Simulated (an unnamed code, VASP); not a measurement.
**One calculation of BaTiO3, two programs**

```
Ba Ti O
1.0
     3.85315    0.00000    0.00000
     0.00000    3.85315    0.00000
     0.00000    0.00000    4.17407
Ba Ti O
1 1 3
Cartesian
  0.0000 0.0000 4.1432
  1.9266 1.9266 1.9807
  1.9266 1.9266 0.1318
  1.9266 0.0000 2.1482
  0.0000 1.9266 2.1482
```

Change from the starting cell: strain -0.030 along x and y, +0.015 along z, atoms carried along.

Alike in both runs: task single point; functional r2SCAN; k mesh 8 × 8 × 8; occupations gaussian, width 0.05 eV; no spin polarisation.

|  | VASP | unnamed code |
| --- | --- | --- |
| version | VASP 6.6.1 | unnamed code |
| potentials or method | VASP PAW PBE potentials, release 64 (Ba_sv, Ti_sv, O) | scalar-relativistic, plane waves, PAW |
| plane-wave cutoff (eV) | 520 | 500 |
| valence electrons in the cell | 40 | 40 |

The unnamed code gave:

```
gap on the k mesh at the Fermi level (eV)                     : 2.32
least direct gap on the mesh (eV)                             : 2.86
pressure (GPa)                                                : 9.6
traceless stress, the component that is largest in VASP (GPa) : -7.09
rms of the force components (eV/Å)                            : 0.092
```

Which values does VASP return?

gap on the k mesh at the Fermi level (eV): 2.30; least direct gap on the mesh (eV): 2.88; pressure (GPa): 11.8; traceless stress, the component that is largest in VASP (GPa): -7.28; rms of the force components (eV/Å): 0.050.

VASP's potentials were made for PBE, not for r2SCAN. Atom by atom the forces differ by 0.048 eV/Å (rms over components).

Neither program's run includes spin-orbit coupling.

Time and hardware:

- unnamed code: 13 s of wall time on 2 threads of an Intel Xeon Platinum 8259CL (Skylake/Cascade Lake), started by `dft run input.yaml --threads 2 --pin off --max-ram 5120MiB --backend cpu --events-out ev --progress --plain --runs-dir out`.

Each time is that of a single run on a shared host, so it is rough. A run may also have computed things that aren't shown. The unnamed code was a development build.
